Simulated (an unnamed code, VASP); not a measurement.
Nb: VASP beside the unnamed code

File INCAR:

```
SYSTEM = Nb
ALGO = Normal ; EDIFF = 1E-7
ENCUT = 520 ; ISIF = 2
ISMEAR = -1 ; LASPH = .True.
LCHARG = .False. ; LREAL = .False.
LWAVE = .False. ; NBANDS = 12
NELM = 80 ; PREC = Accurate
SIGMA = 0.1
```

The input KPOINTS:

```
k-points
0
Gamma
  15 15 15
  0 0 0
```

File POSCAR:

```
Nb
1.0
    0.0000000000      2.0984095481      2.0984095481
    2.0984095481      0.0000000000      2.0984095481
    2.0984095481      2.0984095481      0.0000000000
Nb
1
Direct
    0.0000000000      0.0000000000      0.0000000000
```

Input for the unnamed code:

```yaml
crystal:
  lattice:
    - [0.0, 2.0984095481, 2.0984095481]
    - [2.0984095481, 0.0, 2.0984095481]
    - [2.0984095481, 2.0984095481, 0.0]
  atoms:
    - { symbol: Nb, position: [0.0, 0.0, 0.0] }
hamiltonian:
  xc: lda
  pseudopotentials:
    kind: paw
    paw:
      Nb: "pseudopotentials/Nb.paw"
basis:
  ecutwfc: 420
  fft_grid_basis: typed
kpoints:
  mp_grid: { grid: [15, 15, 15], shift: [0, 0, 0] }
magnetization:
  spin_polarized: false
scf:
  occupations: { method: fermi_dirac, width: 0.1 }
  lower_state_search: "off"
output:
  stress: true
```

Alike in both runs: task single point; functional LDA; k mesh 15 × 15 × 15; occupations fermi-dirac, width 0.1 eV; no spin polarisation.

|  | VASP | unnamed code |
| --- | --- | --- |
| version | VASP 6.6.1 | unnamed code |
| potentials or method | VASP PAW LDA potentials, release 64 (Nb_sv), cutoff 520 eV | plane waves (420 eV) with PAW, scalar-relativistic |
| valence electrons in the cell | 13 | 13 |

|  | VASP | unnamed code | unnamed code less VASP |
| --- | --- | --- | --- |
| pressure (GPa) | -7.1 | -7.0 | +0.13 |

LDA's correlation is that of Perdew and Zunger in VASP and of Perdew and Wang (1992) in the unnamed code.

Time and hardware:

|  | VASP | unnamed code |
| --- | --- | --- |
| wall time | not given | 0.72 s |
| run on | 1 core | 2 threads |
| processor | Intel Xeon 6975P-C | Arm Neoverse V2 |
| launch command | `mpirun -np 1 vasp_std > vasp.out` | not recorded |

Each time is that of a single run on a host shared with other jobs, which can slow it. A time includes anything else that the run computed. The unnamed code was a development build.
